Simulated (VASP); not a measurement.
Set up this calculation in VASP 6.6.1, as the native input.

```
Task                   : single point
Functional             : r2SCAN
Potentials or basis    : VASP PAW PBE potentials, release 64 (Hf_pv, N)
Cutoff                 : 660 eV
k mesh                 : 2 × 2 × 2
Occupations            : methfessel-paxton, width 0.1 eV
Spin                   : no spin polarisation
Dipole correction      : no
Further INCAR settings : LREAL = Auto; ALGO = Normal; EDIFF = 1e-06; NBANDS = 142
```

HfN:

```
Hf N
1.0
    -4.54786    4.54786    4.54786
     4.54786   -4.54786    4.54786
     4.54786    4.54786   -4.54786
Hf N
16 16
Direct
  0.00000 0.00000 0.00000
  0.00000 0.25000 0.75000
  0.00000 0.50000 0.50000
  0.00000 0.75000 0.25000
  0.25000 0.00000 0.75000
  0.25000 0.25000 0.50000
  0.25000 0.50000 0.25000
  0.25000 0.75000 0.00000
  0.50000 0.00000 0.50000
  0.50000 0.25000 0.25000
  0.50000 0.50000 0.00000
  0.50000 0.75000 0.75000
  0.75000 0.00000 0.25000
  0.75000 0.25000 0.00000
  0.75000 0.50000 0.75000
  0.75000 0.75000 0.50000
  0.00000 0.00000 0.50000
  0.00000 0.25000 0.25000
  0.00000 0.50000 0.00000
  0.00000 0.75000 0.75000
  0.25000 0.00000 0.25000
  0.25000 0.25000 0.00000
  0.25000 0.50000 0.75000
  0.25000 0.75000 0.50000
  0.50000 0.00000 0.00000
  0.50000 0.25000 0.75000
  0.50000 0.50000 0.50000
  0.50000 0.75000 0.25000
  0.75000 0.00000 0.75000
  0.75000 0.25000 0.50000
  0.75000 0.50000 0.25000
  0.75000 0.75000 0.00000
```

These files were run (other wordings do the same):

POSCAR

```
HfN
1.0
   -4.5478633472      4.5478633472      4.5478633472
    4.5478633472     -4.5478633472      4.5478633472
    4.5478633472      4.5478633472     -4.5478633472
Hf N
16 16
Direct
    0.0000000000      0.0000000000      0.0000000000
    0.0000000000      0.2500000000      0.7500000000
    0.0000000000      0.5000000000      0.5000000000
    0.0000000000      0.7500000000      0.2500000000
    0.2500000000      0.0000000000      0.7500000000
    0.2500000000      0.2500000000      0.5000000000
    0.2500000000      0.5000000000      0.2500000000
    0.2500000000      0.7500000000      0.0000000000
    0.5000000000      0.0000000000      0.5000000000
    0.5000000000      0.2500000000      0.2500000000
    0.5000000000      0.5000000000      0.0000000000
    0.5000000000      0.7500000000      0.7500000000
    0.7500000000      0.0000000000      0.2500000000
    0.7500000000      0.2500000000      0.0000000000
    0.7500000000      0.5000000000      0.7500000000
    0.7500000000      0.7500000000      0.5000000000
    0.0000000000      0.0000000000      0.5000000000
    0.0000000000      0.2500000000      0.2500000000
    0.0000000000      0.5000000000      0.0000000000
    0.0000000000      0.7500000000      0.7500000000
    0.2500000000      0.0000000000      0.2500000000
    0.2500000000      0.2500000000      0.0000000000
    0.2500000000      0.5000000000      0.7500000000
    0.2500000000      0.7500000000      0.5000000000
    0.5000000000      0.0000000000      0.0000000000
    0.5000000000      0.2500000000      0.7500000000
    0.5000000000      0.5000000000      0.5000000000
    0.5000000000      0.7500000000      0.2500000000
    0.7500000000      0.0000000000      0.7500000000
    0.7500000000      0.2500000000      0.5000000000
    0.7500000000      0.5000000000      0.2500000000
    0.7500000000      0.7500000000      0.0000000000
```

INCAR.step1

```
SYSTEM = HfN
  PREC = Accurate
  ENCUT = 660
  ISMEAR = 1
  SIGMA = 0.1
  LREAL = Auto
  LASPH = .True.
  NELM = 120
  NBANDS = 142
  GGA = PE
  ALGO = Normal
  EDIFF = 1E-5
  LWAVE = .True.
  LCHARG = .False.
  GGA_COMPAT = .False.
```

INCAR.step2

```
SYSTEM = HfN
  PREC = Accurate
  ENCUT = 660
  EDIFF = 1E-6
  ISMEAR = 1
  SIGMA = 0.1
  LREAL = Auto
  LASPH = .True.
  NELM = 120
  ALGO = Normal
  ISIF = 2
  LWAVE = .False.
  LCHARG = .False.
  METAGGA = R2SCAN
  LMIXTAU = .True.
  NBANDS = 142
  ISTART = 1
  GGA_COMPAT = .False.
```

KPOINTS

```
Automatic mesh
0
Gamma
  2 2 2
  0 0 0
```

Potentials or basis: VASP PAW PBE potentials, release 64 (Hf_pv, N).

Launch:

```bash
$ cat potpaw_PBE.64/Hf_pv/POTCAR potpaw_PBE.64/N/POTCAR > POTCAR
$ cp INCAR.step1 INCAR
$ mpirun -np 1 vasp_std > vasp.out
$ cp INCAR.step2 INCAR
$ mpirun -np 1 vasp_std > vasp.out
```

It gave:

The pressure is -6.1 GPa. The band gap on the k mesh is zero (bands 120 and 121 overlap by 1.76 eV).

Caveat: the k points lie up to 0.49 Å⁻¹ apart, too coarse for converged energies and pressures of a metal; the PAW data sets were made with another functional, which shifts forces and pressure a little; spin-orbit coupling is left out, which moves the levels of the heavy elements.

It took 49 min on 1 thread of Oxide Virtual Turin-like Processor (shared host), peak memory 0.84 GiB.
